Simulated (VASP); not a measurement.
# CdSe (Cadmoselite) (P6_3mc) in VASP: elastic constants with LDA

Aim: the elastic constants of CdSe (Cadmoselite) with LDA.

Program: VASP 6.6.1. These are calculated values, not measurements. Logs are shortened: lines on timing, memory, paths and dates and some standing lists are left out, and cuts for length are marked.

## Step 1: The cell of the first run

Symmetry: P6_3mc, No. 186, hexagonal system. The conventional cell has a = 4.247 Å, b = 4.247 Å, c = 6.942 Å, α = 90.00°, β = 90.00°, γ = 120.00°. Cd (site symmetry 3m) has 4 Se at 2.60 to 2.61 Å within 3.4 Å. Within 3.4 Å of Se (site symmetry 3m) lie 4 Cd at 2.60 to 2.61 Å.

## Step 2: Elastic constants, LDA

The input, INCAR:

```
PREC = Accurate ; ENCUT = 600
EDIFF = 1E-8 ; ISMEAR = 0
SIGMA = 0.01 ; LREAL = F
LASPH = T ; NELM = 80
ALGO = Normal ; ISIF = 3
LWAVE = F ; LCHARG = F
IBRION = 6 ; NFREE = 2
POTIM = 0.015 ; NSW = 1
LUSENCCL = F
```

The input, KPOINTS:

```
Automatic mesh
0
Gamma
  6 6 4
```

The input, POSCAR:

```
CdSe
1.0
    4.2470825526      0.0000000000      0.0000000000
   -2.1235412763      3.6780813826      0.0000000000
    0.0000000000      0.0000000000      6.9420032420
Cd Se
2 2
Direct
    0.3333333333      0.6666666667      0.0048579434
    0.6666666667      0.3333333333      0.5048579434
    0.3333333333      0.6666666667      0.3801420566
    0.6666666667      0.3333333333      0.8801420566
```

Potentials or basis: VASP PAW LDA potentials, release 64 (Cd, Se).

On the command line:

```bash
$ cat potpaw_LDA.64/Cd/POTCAR potpaw_LDA.64/Se/POTCAR > POTCAR
$ mpirun -np 1 vasp_std > vasp.out
```

OUTCAR:

```text
PREC = Accurate
   ENCUT = 600
   EDIFF = 1E-8
   ISMEAR = 0
   LREAL = F
   LASPH = T
   NELM = 80
   ISIF = 3
   IBRION = 6
   NFREE = 2
   POTIM = 0.015
   NSW = 1

 ion  position               nearest neighbor table
   1  0.333  0.667  0.005-   4 2.60   4 2.60   4 2.60   3 2.61
   2  0.667  0.333  0.505-   3 2.60   3 2.60   3 2.60   4 2.61
   3  0.333  0.667  0.380-   2 2.60   2 2.60   2 2.60   1 2.61
   4  0.667  0.333  0.880-   1 2.60   1 2.60   1 2.60   2 2.61

  LATTYP: Found a hexagonal cell.
 ALAT       =     4.2470825526
 C/A-ratio  =     1.6345345672

  Lattice vectors:

 A1 = (   4.2470825526,   0.0000000000,   0.0000000000)
 A2 = (  -2.1235412763,   3.6780813826,   0.0000000000)
 A3 = (   0.0000000000,   0.0000000000,   6.9420032420)

Analysis of symmetry for initial positions (statically):
=====================================================================
 Subroutine PRICEL returns:
 Original cell was already a primitive cell.

 Routine SETGRP: Setting up the symmetry group for a
 hexagonal supercell.

 Subroutine GETGRP returns: Found 12 space group operations
 (whereof  6 operations were pure point group operations)
 out of a pool of 24 trial point group operations.

The static configuration has the point symmetry C_3v.
 The point group associated with its full space group is C_6v.

Analysis of symmetry for dynamics (positions and initial velocities):
=====================================================================
 Subroutine PRICEL returns:
 Original cell was already a primitive cell.

 Routine SETGRP: Setting up the symmetry group for a
 hexagonal supercell.

 Subroutine GETGRP returns: Found 12 space group operations
 (whereof  6 operations were pure point group operations)
 out of a pool of 24 trial point group operations.

The dynamic configuration has the point symmetry C_3v.
 The point group associated with its full space group is C_6v.

 Subroutine INISYM returns: Found 12 space group operations
[... 343 lines left out ...]
  ext. energy  EPLUGINS =         0.00000000
  ---------------------------------------------------
  free energy    TOTEN  =       -13.51130550 eV

  energy without entropy =      -13.51130550  energy(sigma->0) =      -13.51130550

 E-fermi :   1.1825     XC(G=0):  -9.4481

 val. band max:        1.1320669247   @ k =   0.0000   0.0000   0.0000
 cond. band min:       1.6218649681   @ k =   0.0000   0.0000   0.0000
 fundamental gap:      0.4897980434
 Fermi energy:         1.1825178601

 k-point     1 :       0.0000    0.0000    0.0000
  band No.  band energies     occupation
      1     -11.7421      2.00000
      2     -11.3220      2.00000
      3      -6.9648      2.00000
      4      -6.9466      2.00000
      5      -6.9466      2.00000
      6      -6.8680      2.00000
[... 620 lines left out ...]
  FREE ENERGIE OF THE ION-ELECTRON SYSTEM (eV)
  ---------------------------------------------------
  free  energy   TOTEN  =       -13.5113055010 eV

  energy  without entropy=      -13.5113055010  energy(sigma->0) =      -13.51130550

 INTERNAL STRAIN TENSORS FROM STRAINED CELLS
 ============================================

 INTERNAL STRAIN TENSOR FOR ION    1 for displacements in x,y,z  (eV/Angst):
          X           Y           Z          XY          YZ          ZX
  --------------------------------------------------------------------------------
  x     0.00000    -0.00000    -0.00000    -5.96973    -0.00000    -4.38665
  y    -6.00583     6.02719     0.00000    -0.00004    -4.38505    -0.00003
  z    -4.34836    -4.35067     8.27510     0.00008    -0.00363    -0.00001

 INTERNAL STRAIN TENSORS FROM DISPLACED ATOMS
 ============================================

 INTERNAL STRAIN TENSOR FOR ION    1 for displacements in x,y,z  (eV/Angst):
          X           Y           Z          XY          YZ          ZX
  --------------------------------------------------------------------------------
  x     0.00000     0.00000    -0.00000    -5.98729     0.00000    -4.38224
  y    -5.98729     5.98729     0.00000    -0.00000    -4.38224     0.00000
  z    -4.32980    -4.32980     8.25086    -0.00000     0.00000    -0.00000

 INTERNAL STRAIN TENSOR FOR ION    4 for displacements in x,y,z  (eV/Angst):
          X           Y           Z          XY          YZ          ZX
  --------------------------------------------------------------------------------
  x     0.00000     0.00000    -0.00000     7.25395     0.00000     4.37550
  y     7.25395    -7.25395    -0.00000    -0.00000     4.37550     0.00000
  z     4.32659     4.32659    -8.23585     0.00000     0.00000     0.00000

 Eigenvectors and eigenvalues of the dynamical matrix
 ----------------------------------------------------

   1 f  =    5.836318 THz    36.670665 2PiTHz  194.678600 cm-1    24.137059 meV
             X         Y         Z           dx          dy          dz
     -0.000000  2.452054  0.033724    -0.000000    0.000000    0.279216
      2.123541  1.226027  3.504725     0.000000   -0.000000   -0.279216
     -0.000000  2.452054  2.638947    -0.000000    0.000000   -0.649645
      2.123541  1.226027  6.109949     0.000000   -0.000000    0.649645
[... 71 lines left out ...]
  12 f/i=    0.006110 THz     0.038393 2PiTHz    0.203820 cm-1     0.025270 meV
             X         Y         Z           dx          dy          dz
     -0.000000  2.452054  0.033724     0.000000   -0.000000   -0.542464
      2.123541  1.226027  3.504725     0.000000   -0.000000   -0.542464
     -0.000000  2.452054  2.638947     0.000000   -0.000000   -0.453578
      2.123541  1.226027  6.109949     0.000000   -0.000000   -0.453578

--------------------------------------------------------------------------------------------------------

 ELASTIC MODULI CONTR FROM IONIC RELAXATION (kBar)
 Direction    XX          YY          ZZ          XY          YZ          ZX
 --------------------------------------------------------------------------------
 XX        -347.7842    139.5206    198.3261     -0.0000     -0.0000     -0.0000
 YY         139.5206   -347.7842    198.3261      0.0000      0.0000     -0.0000
 ZZ         198.3261    198.3261   -377.7257      0.0000     -0.0000      0.0000
 XY          -0.0000      0.0000      0.0000   -243.6524     -0.0000     -0.0000
 YZ          -0.0000      0.0000     -0.0000     -0.0000   -101.7370      0.0000
 ZX          -0.0000     -0.0000      0.0000     -0.0000      0.0000   -101.7371
 --------------------------------------------------------------------------------

 TOTAL ELASTIC MODULI (kBar)
 Direction    XX          YY          ZZ          XY          YZ          ZX
 --------------------------------------------------------------------------------
 XX         811.9067    515.6028    442.1729     -0.0000     -0.0000     -0.0000
 YY         515.6028    811.9067    442.1729      0.0000      0.0000     -0.0000
 ZZ         442.1729    442.1729    922.5949      0.0000     -0.0000      0.0000
 XY          -0.0000      0.0000      0.0000    148.1520     -0.0000      0.0000
 YZ          -0.0000      0.0000     -0.0000     -0.0000    132.0478      0.0000
 ZX          -0.0000     -0.0000      0.0000     -0.0000      0.0000    132.0478
 --------------------------------------------------------------------------------
```

OSZICAR:

```text
N       E                     dE             d eps       ncg     rms          rms(c)
DAV:   1     0.266316312753E+03    0.26632E+03   -0.18639E+04   924   0.165E+03
DAV:   2     0.145168401698E+01   -0.26486E+03   -0.25921E+03  1020   0.374E+02
DAV:   3    -0.140994447147E+02   -0.15551E+02   -0.15478E+02  1098   0.891E+01
DAV:   4    -0.142569029633E+02   -0.15746E+00   -0.15741E+00  1032   0.868E+00
[... 266 lines left out ...]
DAV:   4    -0.135113061970E+02    0.15824E-04   -0.11788E-04  1194   0.626E-02    0.179E-02
DAV:   5    -0.135113055489E+02    0.64809E-06   -0.18385E-05  1074   0.264E-02    0.728E-03
DAV:   6    -0.135113055459E+02    0.29713E-08   -0.97572E-07  1290   0.925E-03    0.324E-03
DAV:   7    -0.135113055074E+02    0.38485E-07   -0.65172E-08  1172   0.261E-03    0.138E-03
DAV:   8    -0.135113055010E+02    0.64390E-08   -0.57559E-08  1206   0.205E-03
  21 F= -.13511306E+02 E0= -.13511306E+02  d E =-.691808E-15
```

Wall time 18 min (1 × NVIDIA H100 80GB with 1 thread of AMD EPYC 7R13 (Zen 3), shared host); peak memory 1.5 GiB.

Results:

```
Voigt bulk modulus                                      : 60 GPa
Highest phonon frequency at Γ, LO-TO splitting left out : 195 cm⁻¹
```

Phonon frequencies in cm⁻¹ (negative: imaginary):
| q point | frequencies |
| --- | --- |
| (0.000, 0.000, 0.000) | 0 0 0 32 32 126 177 181 181 184 184 195 |

Elastic tensor in Voigt notation (GPa, in the Cartesian axes of the cell as first typed):
```
82 52 45  0  0  0
52 82 45  0  0  0
45 45 93  0  0  0
 0  0  0 13  0  0
 0  0  0  0 13  0
 0  0  0  0  0 15
```

Clamped-ion elastic tensor (GPa):
```
116  38  25   0   0   0
 38 116  25   0   0   0
 25  25 130   0   0   0
  0   0   0  23   0   0
  0   0   0   0  23   0
  0   0   0   0   0  39
```

Note on the elastic constants: the cell is under a pressure of 0.46 GPa, the mean of the first three numbers on OUTCAR's first "in kB" line. VASP's IBRION = 6 tables leave the pressure out of the nine constants of the upper-left block (C11, C12, …, C33). This is a convention, and it matters only for a stressed cell: the moduli and the test of stability need the slopes of stress against strain, which include it. So 0.46 GPa was added to those nine, and the others, such as C44, are unchanged. That makes C11 82 GPa in place of 81, and the Voigt bulk modulus 60 GPa in place of 59. The table in the OUTCAR excerpt is as VASP printed it.
